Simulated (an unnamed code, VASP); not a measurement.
## TiC18 in VASP and in the unnamed code

File INCAR:

```
ALGO = Normal
EDIFF = 1E-7
EDIFFG = -0.03
ENCUT = 520
GGA = PE
IBRION = 2
ISIF = 2
ISMEAR = -1
ISPIN = 2
LASPH = True
LCHARG = False
LMAXMIX = 4
LORBIT = 11
LREAL = Auto
LWAVE = False
MAGMOM = 0 0 0 0 0 0 0 0 0 0 0 0 0 0 0 0 0 0 1
NELM = 150
NSW = 80
PREC = Accurate
SIGMA = 0.05
```

KPOINTS

```
k-points
0
Gamma
  2 2 1
```

The input POSCAR:

```
TiC18
1.0
    7.3980000000      0.0000000000      0.0000000000
   -3.6990000000      6.4068560000      0.0000000000
    0.0000000000      0.0000000000     11.0000000000
C Ti
18 1
Direct
    0.0000000000      0.0000000000      0.0909091000
    0.2222222000      0.1111111000      0.0909091000
    0.0000000000      0.3333333000      0.0909091000
    0.2222222000      0.4444444000      0.0909091000
    0.0000000000      0.6666667000      0.0909091000
    0.2222222000      0.7777778000      0.0909091000
    0.3333333000      0.0000000000      0.0909091000
    0.5555556000      0.1111111000      0.0909091000
    0.3333333000      0.3333333000      0.0909091000
    0.5555556000      0.4444444000      0.0909091000
    0.3333333000      0.6666667000      0.0909091000
    0.5555556000      0.7777778000      0.0909091000
    0.6666667000      0.0000000000      0.0909091000
    0.8888889000      0.1111111000      0.0909091000
    0.6666667000      0.3333333000      0.0909091000
    0.8888889000      0.4444444000      0.0909091000
    0.6666667000      0.6666667000      0.0909091000
    0.8888889000      0.7777778000      0.0909091000
    0.1089452000      0.8899217000      0.2700000000
```

Input for the unnamed code:

```yaml
crystal:
  lattice:
    - [7.398, 0.0, 0.0]
    - [-3.699, 6.406856, 0.0]
    - [0.0, 0.0, 11.0]
  atoms:
    - { symbol: C, position: [0.0, 0.0, 0.0909091] }
    - { symbol: C, position: [0.2222222, 0.1111111, 0.0909091] }
    - { symbol: C, position: [0.0, 0.3333333, 0.0909091] }
    - { symbol: C, position: [0.2222222, 0.4444444, 0.0909091] }
    - { symbol: C, position: [0.0, 0.6666667, 0.0909091] }
    - { symbol: C, position: [0.2222222, 0.7777778, 0.0909091] }
    - { symbol: C, position: [0.3333333, 0.0, 0.0909091] }
    - { symbol: C, position: [0.5555556, 0.1111111, 0.0909091] }
    - { symbol: C, position: [0.3333333, 0.3333333, 0.0909091] }
    - { symbol: C, position: [0.5555556, 0.4444444, 0.0909091] }
    - { symbol: C, position: [0.3333333, 0.6666667, 0.0909091] }
    - { symbol: C, position: [0.5555556, 0.7777778, 0.0909091] }
    - { symbol: C, position: [0.6666667, 0.0, 0.0909091] }
    - { symbol: C, position: [0.8888889, 0.1111111, 0.0909091] }
    - { symbol: C, position: [0.6666667, 0.3333333, 0.0909091] }
    - { symbol: C, position: [0.8888889, 0.4444444, 0.0909091] }
    - { symbol: C, position: [0.6666667, 0.6666667, 0.0909091] }
    - { symbol: C, position: [0.8888889, 0.7777778, 0.0909091] }
    - { symbol: Ti, position: [0.1089452, 0.8899217, 0.27], spin: 1.0 }
magnetization:
  spin_polarized: true
basis:
  ecutwfc: 420.0
kpoints:
  mp_grid: { grid: [2, 2, 1] }
hamiltonian:
  xc: pbe
scf:
  occupations: { method: fermi_dirac, width: 0.05 }
  lower_state_search: "off"
relax:
  f_tol: 0.03
  max_steps: 60
  adjacent_minimum: "off"
```

Alike in both runs: task relaxation of the atoms; functional PBE; k mesh 2 × 2 × 1; occupations fermi-dirac, width 0.05 eV; collinear spin.

|  | VASP | unnamed code |
| --- | --- | --- |
| version | VASP 6.6.1 | unnamed code |
| potentials or method | VASP PAW PBE potentials, release 64 (C, Ti_sv) | scalar-relativistic, plane waves, PAW |
| plane-wave cutoff (eV) | 520 | 420 |
| valence electrons in the cell | 84 | 84 |

The unnamed code gave:

- net moment per atom (μB): 0.16
- size of the moment on the site where the two differ most (μB): 1.52

Q: Estimate VASP's values.

A: net moment per atom (μB): 0.16; size of the moment on the site where the two differ most (μB): 1.79.

Site moments also hang on the region over which each program counts them.

The k mesh is coarse, so the values compare programs but aren't converged.

How long it took:

|  | VASP | unnamed code |
| --- | --- | --- |
| wall time | not given | 18 s |
| run on | 4 cores (one MPI rank each) | 2 threads |
| processor | Intel Xeon Platinum 8259CL (Skylake/Cascade Lake) | Intel Xeon Platinum 8488C (Sapphire Rapids) |
| launch command | `mpirun -np 4 vasp_std > vasp.out` | `dft run input.yaml --threads 2 --pin off --max-ram 5120MiB --backend cpu --events-out ev --progress --plain --runs-dir out` |

Each run was timed once on a shared host, so it is rough. The unnamed code's time covers its whole relaxation, of 4 steps. The unnamed code was a development build.
